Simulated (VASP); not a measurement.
# InSb3 (I4mm) in VASP: notebook, part 3 of 3

VASP 6.6.1.

## 5. Single point, PBEsol+D3(BJ) (atom 1 (In) moved +0.394 Å along Cartesian [0 0 1])

Input file INCAR:

```
ALGO = Fast
EDIFF = 1E-6
ENCUT = 520
GGA = PS
ISIF = 2
ISMEAR = 0
IVDW = 12
LASPH = T
LCHARG = T
LELF = T
LREAL = F
LVHAR = T
LWAVE = F
NBANDS = 22
NELM = 100
PREC = Accurate
SIGMA = 0.15
```

Input file KPOINTS:

```
k-points
0
Gamma
  12 12 12
```

Input file POSCAR:

```
InSb3
1.0
    0.0000000000      3.6620664019      3.6620664019
    3.6620664019      0.0000000000      3.6620664019
    3.6620664019      3.6620664019      0.0000000000
In Sb
1 3
Direct
    0.0537674576      0.0537674576     -0.0537674576
    0.2500000000      0.2500000000      0.2500000000
    0.7500000000      0.7500000000      0.7500000000
    0.5000000000      0.5000000000      0.5000000000
```

Potentials or basis: VASP PAW PBE potentials, release 64 (In_d, Sb).

The run is started by

```
$ cat potpaw_PBE.64/In_d/POTCAR potpaw_PBE.64/Sb/POTCAR > POTCAR
$ mpirun -np 1 vasp_std > vasp.out
```

OUTCAR:

```text
EDIFF = 1E-6
   ENCUT = 520
   GGA = PS
   ISIF = 2
   ISMEAR = 0
   IVDW = 12
   LASPH = T
   LREAL = F
   NELM = 100
   PREC = Accurate
 IVDW          = 12

 ion  position               nearest neighbor table
   1  0.054  0.054  0.946-   3 2.96   3 2.96   2 2.96   2 2.96   4 3.27   3 3.41   3 3.41   2 3.41
                             2 3.41   4 3.68   4 3.68   4 3.68   4 3.68
   2  0.250  0.250  0.250-   1 2.96   1 2.96   4 3.17   4 3.17   4 3.17   4 3.17   1 3.41   1 3.41
                             3 3.66   3 3.66   3 3.66   3 3.66   3 3.66   3 3.66
   3  0.750  0.750  0.750-   1 2.96   1 2.96   4 3.17   4 3.17   4 3.17   4 3.17   1 3.41   1 3.41
                             2 3.66   2 3.66   2 3.66   2 3.66   2 3.66   2 3.66
   4  0.500  0.500  0.500-   2 3.17   2 3.17   2 3.17   3 3.17   3 3.17   3 3.17   3 3.17   2 3.17
                             1 3.27   1 3.68   1 3.68   1 3.68   1 3.68

  LATTYP: Found a face centered cubic cell.
 ALAT       =     7.3241328038

  Lattice vectors:

 A1 = (   0.0000000000,   3.6620664019,   3.6620664019)
 A2 = (   3.6620664019,   0.0000000000,   3.6620664019)
 A3 = (   3.6620664019,   3.6620664019,   0.0000000000)

Analysis of symmetry for initial positions (statically):
=====================================================================
 Subroutine PRICEL returns:
 Original cell was already a primitive cell.

 Routine SETGRP: Setting up the symmetry group for a
 face centered cubic supercell.

 Subroutine GETGRP returns: Found  8 space group operations
 (whereof  8 operations were pure point group operations)
 out of a pool of 48 trial point group operations.

The static configuration has the point symmetry C_4v.

Analysis of symmetry for dynamics (positions and initial velocities):
=====================================================================
 Subroutine PRICEL returns:
 Original cell was already a primitive cell.

 Routine SETGRP: Setting up the symmetry group for a
 face centered cubic supercell.

 Subroutine GETGRP returns: Found  8 space group operations
 (whereof  8 operations were pure point group operations)
 out of a pool of 48 trial point group operations.

The dynamic configuration has the point symmetry C_4v.

 Subroutine INISYM returns: Found  8 space group operations
 (whereof  8 operations are pure point group operations),
 and found     1 'primitive' translations

----------------------------------------------------------------------------------------

                                     Primitive cell

  volume of cell :      98.2220

  direct lattice vectors                    reciprocal lattice vectors
     0.000000000  3.662066402  3.662066402    -0.136534936  0.136534936  0.136534936
     3.662066402  0.000000000  3.662066402     0.136534936 -0.136534936  0.136534936
     3.662066402  3.662066402  0.000000000     0.136534936  0.136534936 -0.136534936

  length of vectors
     5.178943972  5.178943972  5.178943972     0.236485445  0.236485445  0.236485445

  position of ions in fractional coordinates (direct lattice)
     0.053767458  0.053767458  0.946232542
     0.250000000  0.250000000  0.250000000
     0.750000000  0.750000000  0.750000000
[... 32 lines left out ...]

 Found    163 irreducible k-points:

 Following reciprocal coordinates:
            Coordinates               Weight
  0.000000  0.000000  0.000000      1.000000
  0.083333  0.000000  0.000000      8.000000
  0.166667  0.000000  0.000000      8.000000
  0.250000  0.000000  0.000000      8.000000
  0.333333  0.000000  0.000000      8.000000
  0.416667  0.000000  0.000000      8.000000
[... 16 lines left out ...]
  0.000000 -0.333333  0.083333     16.000000
 -0.250000  0.083333  0.000000      8.000000
 [... further k-points ...]
   k-points           NKPTS =    163   k-points in BZ     NKDIM =    163   number of bands    NBANDS=     22
   number of dos      NEDOS =    301   number of ions     NIONS =      4
   total plane-waves  NPLWV =  64000
   dimension x,y,z NGX =    40 NGY =   40 NGZ =   40
   dimension x,y,z NGXF=    80 NGYF=   80 NGZF=   80
   ions per type =               1   3
   NGX,Y,Z   is equivalent  to a cutoff of  12.84, 12.84, 12.84 a.u.
   NGXF,Y,Z  is equivalent  to a cutoff of  25.68, 25.68, 25.68 a.u.
 SYSTEM =  unknown system
   PREC   = accura    normal or accurate (medium, high low for compatibility)
   ISTART =      0    job   : 0-new  1-cont  2-samecut
   ICHARG =      2    charge: 1-file 2-atom 10-const
   ISPIN  =      1    spin polarized calculation?
   LNONCOLLINEAR =      F non collinear calculations
   LSORBIT =      F    spin-orbit coupling
   LASPH  =      T    aspherical Exc in radial PAW
   ENCUT  =  520.0 eV  38.22 Ry    6.18 a.u.   9.63  9.63  9.63*2*pi/ulx,y,z
   NELM   =    100;   NELMIN=  2; NELMDL= -5     # of ELM steps
   EDIFF  = 0.1E-05   stopping-criterion for ELM
   LREAL  =      F    real-space projection
   EDIFFG = 0.1E-04   stopping-criterion for IOM
   NSW    =      0    number of steps for IOM
   IBRION =     -1    ionic relax: 0-MD 1-quasi-New 2-CG
   NFREE  =      0    steps in history (QN), initial steepest desc. (CG)
   ISIF   =      2    stress and relaxation
   ISYM   =      2    0-nonsym 1-usesym 2-fastsym
   POTIM  = 0.5000    time-step for ionic-motion
   TEBEG  =    0.0;   TEEND  =   0.0 temperature during run
   PSTRESS=    0.0 pullay stress
   NELECT =      28.0000    total number of electrons
   NUPDOWN=      -1.0000    fix difference up-down
   EMIN   =  10.00;   EMAX   =-10.00  energy-range for DOS
   EFERMI =   0.00;   METHOD = LEGACY
   ISMEAR =     0;   SIGMA  =   0.15  broadening in eV -4-tet -1-fermi 0-gaus
   EFERMI_NEDOS =   21; number of points for ismear=-14 and -15
   IALGO  =     68    algorithm
   IMIX   =      4    mixing-type and parameters
     AMIX     =   0.40;   BMIX     =  1.00
     AMIX_MAG =   1.60;   BMIX_MAG =  1.00
  volume/ion in A,a.u.               =      24.56       165.71
  Fermi-wavevector in a.u.,A,eV,Ry     =   1.077436  2.036058 15.794559  1.160867
  Thomas-Fermi vector in A             =   2.213347
   LORBIT       =      0    0 simple, 1 ext, 2 COOP (PROOUT), +10 PAW based schemes
   GGA     = PS    functional components
   LHFCALC =     F    Hartree Fock is set to
   AEXX    =    0.0000 exact exchange contribution
   IVDW    =    12    specifies the selected vdW correction
   LEPSILON=     F    determine dielectric tensor
   LRPA    =     F    only Hartree local field effects (RPA)
 non-spin polarized calculation
 RMM-DIIS sequential band-by-band and
 Gauss-broadening in eV      SIGMA  =   0.15
  energy-cutoff  :      520.00
  volume of cell :       98.22
 maximum number of plane-waves:      2688
   NGX = 19   NGY = 19   NGZ = 19

 number of electron      27.9999998 magnetization

 Free energy of the ion-electron system (eV)
  ---------------------------------------------------
  ext. energy  EPLUGINS =         0.00000000
  ---------------------------------------------------
  free energy    TOTEN  =       -15.82938448 eV

  energy without entropy =      -15.80629002  energy(sigma->0) =      -15.81783725

 E-fermi :   9.1095     XC(G=0): -10.7131

 val. band max:        9.1081891048   @ k =   0.3333   0.0833   0.5000
 cond. band min:       9.1357731612   @ k =   0.0000   0.4167   0.3333
 fundamental gap:      0.0275840564
 Fermi energy:         9.1094839726

 k-point     1 :       0.0000    0.0000    0.0000
  band No.  band energies     occupation
      1      -5.4261      2.00000
      2      -5.4026      2.00000
      3      -5.4026      2.00000
      4      -5.3655      2.00000
      5      -5.3448      2.00000
      6      -3.9207      2.00000
[... 589 lines left out ...]
     21      15.0472      0.00000
     22      15.1298      0.00000

 [... further k-points ...]

------------------------ aborting loop because EDIFF is reached ----------------------------------------

 Edisp (eV)   -2.04600

 E8    (eV) :    -1.4218

  FORCE on cell =-STRESS in cart. coord.  units (eV):
  Direction    XX          YY          ZZ          XY          YZ          ZX
  --------------------------------------------------------------------------------------
  -------------------------------------------------------------------------------------
  Total       1.46607     1.46607     0.82704     0.00000    -0.00000     0.00000
  in kB      23.91421    23.91421    13.49055     0.00000    -0.00000     0.00000
  external pressure =       20.44 kB  Pullay stress =        0.00 kB

 VOLUME and BASIS-vectors are now :
 -----------------------------------------------------------------------------
  energy-cutoff  :      520.00
  volume of cell :       98.22
      direct lattice vectors                 reciprocal lattice vectors
     0.000000000  3.662066402  3.662066402    -0.136534936  0.136534936  0.136534936
     3.662066402  0.000000000  3.662066402     0.136534936 -0.136534936  0.136534936
     3.662066402  3.662066402  0.000000000     0.136534936  0.136534936 -0.136534936

 POSITION                                       TOTAL-FORCE (eV/Angst)
 -----------------------------------------------------------------------------------
      3.66207      3.66207      0.39380         0.000000      0.000000     -1.356076
      1.83103      1.83103      1.83103         0.000000      0.000000      0.397026
      5.49310      5.49310      5.49310        -0.000000     -0.000000      0.397026
      3.66207      3.66207      3.66207         0.000000      0.000000      0.562024
 -----------------------------------------------------------------------------------
    total drift:                               -0.000000     -0.000000      0.000261

  FREE ENERGIE OF THE ION-ELECTRON SYSTEM (eV)
  ---------------------------------------------------
  free  energy   TOTEN  =       -17.8753879387 eV

  energy  without entropy=      -17.8522934824  energy(sigma->0) =      -17.86384071
```

OSZICAR:

```text
N       E                     dE             d eps       ncg     rms          rms(c)
DAV:   1     0.187561696896E+03    0.18756E+03   -0.10437E+04  7172   0.123E+03
DAV:   2    -0.326963951569E+00   -0.18789E+03   -0.18065E+03  7872   0.297E+02
DAV:   3    -0.154237027650E+02   -0.15097E+02   -0.14690E+02  9058   0.855E+01
DAV:   4    -0.158850158134E+02   -0.46131E+00   -0.45995E+00  8020   0.156E+01
DAV:   5    -0.159053752930E+02   -0.20359E-01   -0.20358E-01 10596   0.356E+00    0.472E+00
RMM:   6    -0.158455350804E+02    0.59840E-01   -0.85732E-02  8386   0.273E+00    0.267E+00
RMM:   7    -0.158300605512E+02    0.15475E-01   -0.47359E-02  7964   0.151E+00    0.386E-01
RMM:   8    -0.158291956355E+02    0.86492E-03   -0.70718E-03  9931   0.925E-01    0.943E-02
RMM:   9    -0.158293538079E+02   -0.15817E-03   -0.20567E-03 11703   0.312E-01    0.110E-01
RMM:  10    -0.158293741822E+02   -0.20374E-04   -0.47809E-04 10519   0.243E-01    0.446E-02
RMM:  11    -0.158293834233E+02   -0.92411E-05   -0.19409E-04 11885   0.915E-02    0.301E-02
RMM:  12    -0.158293841413E+02   -0.71795E-06   -0.33548E-05  9632   0.471E-02    0.295E-02
RMM:  13    -0.158293849151E+02   -0.77379E-06   -0.15576E-05 11176   0.247E-02    0.228E-02
RMM:  14    -0.158293844754E+02    0.43967E-06   -0.20582E-06  5027   0.120E-02
   1 F= -.17875388E+02 E0= -.17863841E+02  d E =-.230945E-01
```

It took 6.6 min on 1 thread of Oxide Virtual Turin-like, shared host; peak memory 0.45 GiB.

What came out:

```yaml
Free_energy: -17.8754 eV
Pressure: 2.0 GPa
Largest_force: 1.356 eV/Å
Band_gap_on_the_k_mesh: zero (bands 14 and 15 overlap by 3.41 eV)
Dispersion_energy_per_atom: -0.511 eV
```

Forces in eV/Å, atoms in the order of the input:
```
In   0.000  0.000 -1.356
Sb   0.000  0.000  0.397
Sb   0.000  0.000  0.397
Sb   0.000  0.000  0.562
```

Levels at points of the mesh, in eV from the Fermi level:
```csv
k point,band 12,band 13,band 14,band 15,band 16,band 17
"(0.00, 0.00, 0.00)",-2.68,-2.57,-2.57,-1.83,-0.60,-0.60
"(0.50, 0.00, 0.00)",-2.90,-2.71,0.09,0.28,2.00,2.10
"(0.50, 0.50, 0.00)",0.63,0.92,0.92,1.84,2.14,2.18
"(0.00, 0.50, 0.50)",0.80,1.02,1.09,1.73,2.05,2.08
```

Caveat: the cell differs from its parent crystal (atom 1 (In) moved +0.394 Å along Cartesian [0 0 1]); the PAW data sets were made with another functional, which shifts forces and pressure a little; spin-orbit coupling is left out, which moves the levels of the heavy elements.

## 6. The runs side by side

| cell | gap on the mesh (eV) | pressure (GPa) | largest force (eV/Å) |
| --- | --- | --- | --- |
| as given, atomic positions A | none | 2.6 | 1.56 |
| as given, atomic positions B | none | 1.6 | 1.16 |
| as given, atomic positions C | none | 0.9 | 0.77 |
| as given, atomic positions D | none | 2.0 | 1.36 |

Alike in all rows: task single point; level PBEsol+D3(BJ); potentials or basis VASP PAW PBE potentials, release 64 (In_d, Sb); no spin polarisation; k mesh 12 × 12 × 12; cutoff (eV) 520; smearing gaussian 0.15 eV.

Caveats: the PAW data sets were made with another functional, which shifts forces and pressure a little; spin-orbit coupling is left out, which moves the levels of the heavy elements.

Total energies depend on the potentials used, so only differences within one code and one set of settings carry meaning.

The gap in the log of VASP goes by the Fermi energy; the results here count the filled bands.